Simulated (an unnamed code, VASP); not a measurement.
# SbSe4 in VASP and in the unnamed code

```xyz
5
Lattice="3.3702 -4.1039 0.0000 3.3702 4.1039 0.0000 0.0000 0.0000 5.6091" Properties=species:S:1:pos:R:3 pbc="T T T"
Sb    3.3702    0.0000    0.0000
Se    3.3702    2.3025    1.6584
Se    3.3702   -2.3025    1.6584
Se    3.3702   -2.3025    3.9508
Se    3.3702    2.3025    3.9508
```

Alike in both runs: task relaxation of cell and atoms; functional PBE; k mesh 8 × 8 × 8; occupations gaussian, width 0.1 eV; no spin polarisation.

|  | VASP | unnamed code |
| --- | --- | --- |
| version | VASP 6.6.1 | unnamed code |
| potentials or method | VASP PAW PBE potentials, release 64 (Sb, Se) | scalar-relativistic, plane waves, PAW |
| plane-wave cutoff (eV) | 600 | 420 |
| valence electrons in the cell | 29 | 79 |

The unnamed code gave:

| Property | Result |
| --- | --- |
| gap on the k mesh at the Fermi level, each at its own relaxed structure (eV) | none |
| relaxed volume (Å³/atom) | 31.49 |
| relaxed length of the cell vector where the two differ most in proportion (Å) | 5.376 |

Question: What did VASP give for the same quantities?

Answer: gap on the k mesh at the Fermi level, each at its own relaxed structure (eV): none; relaxed volume (Å³/atom): 31.40; relaxed length of the cell vector where the two differ most in proportion (Å): 5.371.

A gap of «none» marks a metal or a gap that the smearing closes. VASP's potentials hold 29 valence electrons a cell and the unnamed code's 79, so a difference there can come from the potentials and not from the codes.

Spin-orbit coupling is off throughout.

Time and hardware:

- unnamed code: 86 s of wall time on 1 thread of an AMD EPYC 9R45 (Zen 5), started by `dft run input.yaml --threads 1 --pin off --max-ram 2560MiB --backend cpu --events-out ev --progress --plain --runs-dir out`.

Each time is that of a single run on a host shared with other jobs, which can slow it. The unnamed code's time covers its whole relaxation, of 7 steps. The unnamed code was a development build. These times show the scale of the cost.
